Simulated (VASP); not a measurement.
# Li3ZrN2 (Cmmm) in VASP: notebook

Runs on Li3ZrN2. Level: PBE. Tasks: single point.

Program: VASP 6.6.1. These are calculated values, not measurements. Logs are shortened: lines on timing, memory, paths and dates and some standing lists are left out, and cuts for length are marked.

## (1) The cell of the first run

Symmetry: Cmmm, No. 65, orthorhombic system. The conventional cell has a = 5.062 Å, b = 7.198 Å, c = 3.049 Å, α = 90.00°, β = 90.00°, γ = 90.00°. Li (site symmetry m2m) has 3 Li at 2.02 to 2.64 Å and 4 N at 2.04 Å and 1 Zr at 2.28 Å within 2.7 Å. Within 2.7 Å of Li (site symmetry mmm) lie 4 Li at 2.02 Å and 4 N at 2.20 Å. Within 3.0 Å of Zr (site symmetry mmm) lie 10 Li at 2.28 to 2.95 Å and 8 N at 2.68 Å. Within 2.7 Å of N (site symmetry 2/m) lie 6 Li at 2.04 to 2.20 Å and 2 N at 2.53 Å and 4 Zr at 2.68 Å.

## (2) Single point, PBE

INCAR

```
SYSTEM = Li3ZrN2
  PREC = Accurate
  ENCUT = 750
  EDIFF = 1E-6
  ISMEAR = 0
  SIGMA = 0.15
  LREAL = .False.
  LASPH = .True.
  NELM = 120
  ALGO = Normal
  ISIF = 2
  LWAVE = .False.
  LCHARG = .False.
  GGA = PE
  NBANDS = 24
  GGA_COMPAT = .False.
```

KPOINTS

```
Automatic mesh
0
Gamma
  3 3 3
  0 0 0
```

POSCAR

```
Li3ZrN2
1.0
    2.5309892423     -3.5990482560      0.0000000000
    2.5309892423      3.5990482560      0.0000000000
    0.0000000000      0.0000000000      3.0493136868
Li Zr N
3 1 2
Direct
    0.1830486387      0.8169513613      0.0000000000
    0.8169513613      0.1830486387      0.0000000000
    0.0000000000      0.0000000000      0.5000000000
    0.5000000000      0.5000000000      0.0000000000
    0.0000000000      0.5000000000      0.5000000000
    0.5000000000      0.0000000000      0.5000000000
```

Potentials or basis: VASP PAW PBE potentials, release 64 (Li_sv, Zr_sv, N).

On the command line:

```console
$ cat potpaw_PBE.64/Li_sv/POTCAR potpaw_PBE.64/Zr_sv/POTCAR potpaw_PBE.64/N/POTCAR > POTCAR
$ mpirun -np 1 vasp_std > vasp.out
```

OUTCAR:

```text
SYSTEM = Li3ZrN2
   PREC = Accurate
   ENCUT = 750
   EDIFF = 1E-6
   ISMEAR = 0
   LREAL = .False.
   LASPH = .True.
   NELM = 120
   ISIF = 2
   GGA = PE

 ion  position               nearest neighbor table
   1  0.183  0.817  0.000-   3 2.02   3 2.02   6 2.04   5 2.04   5 2.04   6 2.04   4 2.28   4 2.85
                             4 2.85
   2  0.817  0.183  0.000-   3 2.02   3 2.02   6 2.04   5 2.04   5 2.04   6 2.04   4 2.28   4 2.85
                             4 2.85
   3  0.000  0.000  0.500-   1 2.02   2 2.02   1 2.02   2 2.02   4 2.95   4 2.95   4 2.95   4 2.95

   4  0.500  0.500  0.000-   1 2.28   2 2.28   5 2.68   6 2.68   5 2.68   6 2.68   6 2.68   6 2.68
                             5 2.68   5 2.68   2 2.85   2 2.85   1 2.85   1 2.85   3 2.95   3 2.95
   5  0.000  0.500  0.500-   1 2.04   2 2.04   1 2.04   2 2.04   4 2.68   4 2.68   4 2.68   4 2.68

   6  0.500  0.000  0.500-   1 2.04   2 2.04   1 2.04   2 2.04   4 2.68   4 2.68   4 2.68   4 2.68

  LATTYP: Found a base centered orthorhombic cell.
 ALAT       =     5.0619784846
 B/A-ratio  =     1.4219927117
 C/A-ratio  =     0.6023956238

  Lattice vectors:

 A1 = (   2.5309892423,  -3.5990482560,   0.0000000000)
 A2 = (   2.5309892423,   3.5990482560,   0.0000000000)
 A3 = (   0.0000000000,   0.0000000000,   3.0493136868)

Analysis of symmetry for initial positions (statically):
=====================================================================
 Subroutine PRICEL returns:
 Original cell was already a primitive cell.

 Routine SETGRP: Setting up the symmetry group for a
 base centered orthorhombic supercell.

 Subroutine GETGRP returns: Found  8 space group operations
 (whereof  8 operations were pure point group operations)
 out of a pool of  8 trial point group operations.

The static configuration has the point symmetry D_2h.

Analysis of symmetry for dynamics (positions and initial velocities):
=====================================================================
 Subroutine PRICEL returns:
 Original cell was already a primitive cell.

 Routine SETGRP: Setting up the symmetry group for a
 base centered orthorhombic supercell.

 Subroutine GETGRP returns: Found  8 space group operations
 (whereof  8 operations were pure point group operations)
 out of a pool of  8 trial point group operations.

The dynamic configuration has the point symmetry D_2h.

 Subroutine INISYM returns: Found  8 space group operations
 (whereof  8 operations are pure point group operations),
 and found     1 'primitive' translations

----------------------------------------------------------------------------------------

                                     Primitive cell

[... 87 lines left out ...]
   ISIF   =      2    stress and relaxation
   ISYM   =      2    0-nonsym 1-usesym 2-fastsym
   POTIM  = 0.5000    time-step for ionic-motion
   TEBEG  =    0.0;   TEEND  =   0.0 temperature during run
   PSTRESS=    0.0 pullay stress
   NELECT =      31.0000    total number of electrons
   NUPDOWN=      -1.0000    fix difference up-down
   EMIN   =  10.00;   EMAX   =-10.00  energy-range for DOS
   EFERMI =   0.00;   METHOD = LEGACY
   ISMEAR =     0;   SIGMA  =   0.15  broadening in eV -4-tet -1-fermi 0-gaus
   EFERMI_NEDOS =   21; number of points for ismear=-14 and -15
   IALGO  =     38    algorithm
   IMIX   =      4    mixing-type and parameters
     AMIX     =   0.40;   BMIX     =  1.00
     AMIX_MAG =   1.60;   BMIX_MAG =  1.00
  volume/ion in A,a.u.               =       9.26        62.48
  Fermi-wavevector in a.u.,A,eV,Ry     =   1.347800  2.546972 24.715856  1.816564
  Thomas-Fermi vector in A             =   2.475521
   LORBIT       =      0    0 simple, 1 ext, 2 COOP (PROOUT), +10 PAW based schemes
   GGA     = PE    functional components
   LHFCALC =     F    Hartree Fock is set to
   AEXX    =    0.0000 exact exchange contribution
   IVDW    =     0    specifies the selected vdW correction
   LEPSILON=     F    determine dielectric tensor
   LRPA    =     F    only Hartree local field effects (RPA)
 non-spin polarized calculation
 Gauss-broadening in eV      SIGMA  =   0.15
  energy-cutoff  :      750.00
  volume of cell :       55.55
 maximum number of plane-waves:      2612
   NGX = 19   NGY = 19   NGZ = 13

 number of electron      31.0000000 magnetization

 Free energy of the ion-electron system (eV)
  ---------------------------------------------------
  ext. energy  EPLUGINS =         0.00000000
  ---------------------------------------------------
  free energy    TOTEN  =       -30.15462856 eV

  energy without entropy =      -30.11536890  energy(sigma->0) =      -30.13499873

 E-fermi :   7.1956     XC(G=0): -11.2876

 val. band max:        7.1846637778   @ k =   0.3333   0.0000   0.3333
 cond. band min:       7.6978645182   @ k =   0.3333   0.0000   0.0000
 fundamental gap:      0.5132007404
 Fermi energy:         7.1955570555

 k-point     1 :       0.0000    0.0000    0.0000
  band No.  band energies     occupation
      1     -42.1762      2.00000
      2     -38.6733      2.00000
      3     -37.9303      2.00000
      4     -37.8935      2.00000
      5     -20.3334      2.00000
      6     -20.1901      2.00000
[... 205 lines left out ...]
     23      15.3427      0.00000
     24      15.9203      0.00000

------------------------ aborting loop because EDIFF is reached ----------------------------------------

  FORCE on cell =-STRESS in cart. coord.  units (eV):
  Direction    XX          YY          ZZ          XY          YZ          ZX
  --------------------------------------------------------------------------------------
  -------------------------------------------------------------------------------------
  Total        0.1451973     -0.0289218     -0.1624260     -0.0000000      0.0000000      0.0000000
  in kB        4.1875407     -0.8341160     -4.6844237     -0.0000000      0.0000000      0.0000000
  external PRESSURE =      -0.4436663 kB  Pullay stress =       0.0000000 kB

 VOLUME and BASIS-vectors are now :
 -----------------------------------------------------------------------------
  energy-cutoff  :      750.00
  volume of cell :       55.55
      direct lattice vectors                 reciprocal lattice vectors
     2.530989242 -3.599048256  0.000000000     0.197551215 -0.138925617  0.000000000
     2.530989242  3.599048256  0.000000000     0.197551215  0.138925617  0.000000000
     0.000000000  0.000000000  3.049313687     0.000000000  0.000000000  0.327942646

 POSITION                                       TOTAL-FORCE (eV/Angst)
 -----------------------------------------------------------------------------------
      2.53099      2.28145      0.00000         0.000000     -0.000648     -0.000000
      2.53099     -2.28145      0.00000         0.000000      0.000648      0.000000
      0.00000      0.00000      1.52466         0.000000     -0.000000      0.000000
      2.53099      0.00000      0.00000         0.000000      0.000000      0.000000
      1.26549      1.79952      1.52466         0.000000      0.000000      0.000000
      1.26549     -1.79952      1.52466         0.000000      0.000000      0.000000
 -----------------------------------------------------------------------------------
    total drift:                               -0.000000     -0.000000      0.000000

  FREE ENERGIE OF THE ION-ELECTRON SYSTEM (eV)
  ---------------------------------------------------
  free  energy   TOTEN  =       -30.1546285596 eV

  energy  without entropy=      -30.1153689026  energy(sigma->0) =      -30.13499873
```

It took 38 s on 1 thread of Intel Xeon 8259CL, shared host; peak memory 0.21 GiB.

What came out:

| Item | Value |
| --- | --- |
| Free energy | -30.1546 eV |
| Pressure | 0.0 GPa |

Stress tensor (GPa, compression positive):
```
 0.42  0.00  0.00
 0.00 -0.08  0.00
 0.00  0.00 -0.47
```

Levels at points of the mesh, in eV from the Fermi level:
```
           k point  band 12  band 13  band 14  band 15  band 16  band 17  band 18  band 19  band 20  band 21
(0.00, 0.00, 0.00)    -2.65    -1.70    -1.58    -1.28    -0.10     1.06     1.90     2.82     2.97     3.11
```

Caveat: the k points lie up to 0.69 Å⁻¹ apart.

## (3) Single point, PBE

This run uses another cell than the first one, of 9.28 Å³/atom, 1.002 times its volume.

INCAR

```
  ALGO = Normal
  EDIFF = 1E-6
  ENCUT = 750
  GGA = PE
  GGA_COMPAT = F
  ISIF = 2
  ISMEAR = 0
  LASPH = T
  LCHARG = T
  LELF = T
  LREAL = F
  LVHAR = T
  LWAVE = F
  NBANDS = 24
  NELM = 120
  PREC = Accurate
  SIGMA = 0.15
```

KPOINTS

```
k-points
0
Gamma
  3 3 3
```

POSCAR

```
Li3ZrN2
1.0
    2.5367202600     -3.5969812563      0.0000000000
    2.5367202600      3.5969812563      0.0000000000
    0.0000000000      0.0000000000      3.0514184389
Li Zr N
3 1 2
Direct
    0.6830472291      0.3169527709      0.0000000000
    0.3169527709      0.6830472291      0.0000000000
    0.5000000000      0.5000000000      0.5000000000
    0.0000000000      0.0000000000      0.0000000000
    0.5000000000      0.0000000000      0.5000000000
    0.0000000000      0.5000000000      0.5000000000
```

Potentials or basis: VASP PAW PBE potentials, release 64 (Li_sv, Zr_sv, N).

On the command line:

```console
$ cat potpaw_PBE.64/Li_sv/POTCAR potpaw_PBE.64/Zr_sv/POTCAR potpaw_PBE.64/N/POTCAR > POTCAR
$ mpirun -np 1 vasp_std > vasp.out
```

OUTCAR:

```text
EDIFF = 1E-6
   ENCUT = 750
   GGA = PE
   ISIF = 2
   ISMEAR = 0
   LASPH = T
   LREAL = F
   NELM = 120
   PREC = Accurate

 ion  position               nearest neighbor table
   1  0.683  0.317  0.000-   3 2.02   3 2.02   6 2.04   5 2.04   5 2.04   6 2.04   4 2.28   4 2.86
                             4 2.86
   2  0.317  0.683  0.000-   3 2.02   3 2.02   6 2.04   5 2.04   5 2.04   6 2.04   4 2.28   4 2.86
                             4 2.86
   3  0.500  0.500  0.500-   1 2.02   2 2.02   1 2.02   2 2.02   4 2.96   4 2.96   4 2.96   4 2.96

   4  0.000  0.000  0.000-   1 2.28   2 2.28   5 2.68   6 2.68   5 2.68   6 2.68   6 2.68   6 2.68
                             5 2.68   5 2.68   2 2.86   2 2.86   1 2.86   1 2.86   3 2.96   3 2.96
   5  0.500  0.000  0.500-   1 2.04   2 2.04   1 2.04   2 2.04   4 2.68   4 2.68   4 2.68   4 2.68

   6  0.000  0.500  0.500-   1 2.04   2 2.04   1 2.04   2 2.04   4 2.68   4 2.68   4 2.68   4 2.68

  LATTYP: Found a base centered orthorhombic cell.
 ALAT       =     5.0734405200
 B/A-ratio  =     1.4179652810
 C/A-ratio  =     0.6014495345

  Lattice vectors:

 A1 = (   2.5367202600,  -3.5969812563,   0.0000000000)
 A2 = (   2.5367202600,   3.5969812563,   0.0000000000)
 A3 = (   0.0000000000,   0.0000000000,   3.0514184389)

Analysis of symmetry for initial positions (statically):
=====================================================================
 Subroutine PRICEL returns:
 Original cell was already a primitive cell.

 Routine SETGRP: Setting up the symmetry group for a
 base centered orthorhombic supercell.

 Subroutine GETGRP returns: Found  8 space group operations
 (whereof  8 operations were pure point group operations)
 out of a pool of  8 trial point group operations.

The static configuration has the point symmetry D_2h.

Analysis of symmetry for dynamics (positions and initial velocities):
=====================================================================
 Subroutine PRICEL returns:
 Original cell was already a primitive cell.

 Routine SETGRP: Setting up the symmetry group for a
 base centered orthorhombic supercell.

 Subroutine GETGRP returns: Found  8 space group operations
 (whereof  8 operations were pure point group operations)
 out of a pool of  8 trial point group operations.

The dynamic configuration has the point symmetry D_2h.

 Subroutine INISYM returns: Found  8 space group operations
 (whereof  8 operations are pure point group operations),
 and found     1 'primitive' translations

----------------------------------------------------------------------------------------

                                     Primitive cell

  volume of cell :      55.6856

  direct lattice vectors                    reciprocal lattice vectors
     2.536720260 -3.596981256  0.000000000     0.197104903 -0.139005451  0.000000000
     2.536720260  3.596981256  0.000000000     0.197104903  0.139005451  0.000000000
     0.000000000  0.000000000  3.051418439     0.000000000  0.000000000  0.327716444

  length of vectors
     4.401502452  4.401502452  3.051418439     0.241190501  0.241190501  0.327716444

  position of ions in fractional coordinates (direct lattice)
[... 41 lines left out ...]

 Following reciprocal coordinates:
            Coordinates               Weight
  0.000000  0.000000  0.000000      1.000000
  0.333333 -0.000000  0.000000      4.000000
  0.333333  0.333333  0.000000      2.000000
 -0.333333  0.333333  0.000000      2.000000
  0.000000  0.000000  0.333333      2.000000
  0.333333 -0.000000  0.333333      8.000000
  0.333333  0.333333  0.333333      4.000000
 -0.333333  0.333333  0.333333      4.000000
   k-points           NKPTS =      8   k-points in BZ     NKDIM =      8   number of bands    NBANDS=     24
   number of dos      NEDOS =    301   number of ions     NIONS =      6
   total plane-waves  NPLWV =  44800
   dimension x,y,z NGX =    40 NGY =   40 NGZ =   28
   dimension x,y,z NGXF=    80 NGYF=   80 NGZF=   56
   ions per type =               3   1   2
   NGX,Y,Z   is equivalent  to a cutoff of  15.11, 15.11, 15.25 a.u.
   NGXF,Y,Z  is equivalent  to a cutoff of  30.22, 30.22, 30.51 a.u.
 SYSTEM =  unknown system
   PREC   = accura    normal or accurate (medium, high low for compatibility)
   ISTART =      0    job   : 0-new  1-cont  2-samecut
   ICHARG =      2    charge: 1-file 2-atom 10-const
   ISPIN  =      1    spin polarized calculation?
   LNONCOLLINEAR =      F non collinear calculations
   LSORBIT =      F    spin-orbit coupling
   LASPH  =      T    aspherical Exc in radial PAW
   ENCUT  =  750.0 eV  55.12 Ry    7.42 a.u.   9.83  9.83  6.81*2*pi/ulx,y,z
   NELM   =    120;   NELMIN=  2; NELMDL= -5     # of ELM steps
   EDIFF  = 0.1E-05   stopping-criterion for ELM
   LREAL  =      F    real-space projection
   EDIFFG = 0.1E-04   stopping-criterion for IOM
   NSW    =      0    number of steps for IOM
   IBRION =     -1    ionic relax: 0-MD 1-quasi-New 2-CG
   NFREE  =      0    steps in history (QN), initial steepest desc. (CG)
   ISIF   =      2    stress and relaxation
   ISYM   =      2    0-nonsym 1-usesym 2-fastsym
   POTIM  = 0.5000    time-step for ionic-motion
   TEBEG  =    0.0;   TEEND  =   0.0 temperature during run
   PSTRESS=    0.0 pullay stress
   NELECT =      31.0000    total number of electrons
   NUPDOWN=      -1.0000    fix difference up-down
   EMIN   =  10.00;   EMAX   =-10.00  energy-range for DOS
   EFERMI =   0.00;   METHOD = LEGACY
   ISMEAR =     0;   SIGMA  =   0.15  broadening in eV -4-tet -1-fermi 0-gaus
   EFERMI_NEDOS =   21; number of points for ismear=-14 and -15
   IALGO  =     38    algorithm
   IMIX   =      4    mixing-type and parameters
     AMIX     =   0.40;   BMIX     =  1.00
     AMIX_MAG =   1.60;   BMIX_MAG =  1.00
  volume/ion in A,a.u.               =       9.28        62.63
  Fermi-wavevector in a.u.,A,eV,Ry     =   1.346732  2.544955 24.676716  1.813687
  Thomas-Fermi vector in A             =   2.474540
   LORBIT       =      0    0 simple, 1 ext, 2 COOP (PROOUT), +10 PAW based schemes
   GGA     = PE    functional components
   LHFCALC =     F    Hartree Fock is set to
   AEXX    =    0.0000 exact exchange contribution
   IVDW    =     0    specifies the selected vdW correction
   LEPSILON=     F    determine dielectric tensor
   LRPA    =     F    only Hartree local field effects (RPA)
 non-spin polarized calculation
 Gauss-broadening in eV      SIGMA  =   0.15
  energy-cutoff  :      750.00
  volume of cell :       55.69
 maximum number of plane-waves:      2616
   NGX = 19   NGY = 19   NGZ = 13

 number of electron      30.9999999 magnetization

 Free energy of the ion-electron system (eV)
  ---------------------------------------------------
  ext. energy  EPLUGINS =         0.00000000
  ---------------------------------------------------
  free energy    TOTEN  =       -30.15474188 eV

  energy without entropy =      -30.11553036  energy(sigma->0) =      -30.13513612

 E-fermi :   7.1758     XC(G=0): -11.2764

 val. band max:        7.1644546381   @ k =   0.3333  -0.0000   0.3333
 cond. band min:       7.6735086125   @ k =   0.3333  -0.0000   0.0000
 fundamental gap:      0.5090539744
 Fermi energy:         7.1758341382

 k-point     1 :       0.0000    0.0000    0.0000
  band No.  band energies     occupation
      1     -42.2046      2.00000
      2     -38.6996      2.00000
      3     -37.9652      2.00000
      4     -37.9272      2.00000
      5     -20.3618      2.00000
      6     -20.2177      2.00000
[... 205 lines left out ...]
     23      15.3086      0.00000
     24      15.8699      0.00000

------------------------ aborting loop because EDIFF is reached ----------------------------------------

  FORCE on cell =-STRESS in cart. coord.  units (eV):
  Direction    XX          YY          ZZ          XY          YZ          ZX
  --------------------------------------------------------------------------------------
  -------------------------------------------------------------------------------------
  Total       -0.1128715      0.0325545     -0.2635215     -0.0000000      0.0000000      0.0000000
  in kB       -3.2475236      0.9366525     -7.5820046     -0.0000000      0.0000000      0.0000000
  external PRESSURE =      -3.2976252 kB  Pullay stress =       0.0000000 kB

 VOLUME and BASIS-vectors are now :
 -----------------------------------------------------------------------------
  energy-cutoff  :      750.00
  volume of cell :       55.69
      direct lattice vectors                 reciprocal lattice vectors
     2.536720260 -3.596981256  0.000000000     0.197104903 -0.139005451  0.000000000
     2.536720260  3.596981256  0.000000000     0.197104903  0.139005451  0.000000000
     0.000000000  0.000000000  3.051418439     0.000000000  0.000000000  0.327716444

 POSITION                                       TOTAL-FORCE (eV/Angst)
 -----------------------------------------------------------------------------------
      2.53672     -1.31683      0.00000        -0.000000      0.007393     -0.000000
      2.53672      1.31683      0.00000        -0.000000     -0.007393      0.000000
      2.53672      0.00000      1.52571        -0.000000      0.000000     -0.000000
      0.00000      0.00000      0.00000        -0.000000     -0.000000     -0.000000
      1.26836     -1.79849      1.52571         0.000000     -0.000000     -0.000000
      1.26836      1.79849      1.52571        -0.000000     -0.000000     -0.000000
 -----------------------------------------------------------------------------------
    total drift:                                0.000000     -0.000000      0.000000

  FREE ENERGIE OF THE ION-ELECTRON SYSTEM (eV)
  ---------------------------------------------------
  free  energy   TOTEN  =       -30.1547418840 eV

  energy  without entropy=      -30.1155303628  energy(sigma->0) =      -30.13513612
```

Run time: 42 s. Hardware: 1 thread of Intel Xeon 8259CL, shared host; peak memory 0.21 GiB.

What came out:

* Free energy: -30.1547 eV
* Pressure: -0.3 GPa
* Largest force: 0.007 eV/Å

Forces on the atoms (eV/Å):
```
Li   0.000  0.007  0.000
Li   0.000 -0.007  0.000
Li   0.000  0.000  0.000
Zr   0.000  0.000  0.000
N    0.000  0.000  0.000
N    0.000  0.000  0.000
```

Caveat: the k points lie up to 0.69 Å⁻¹ apart.
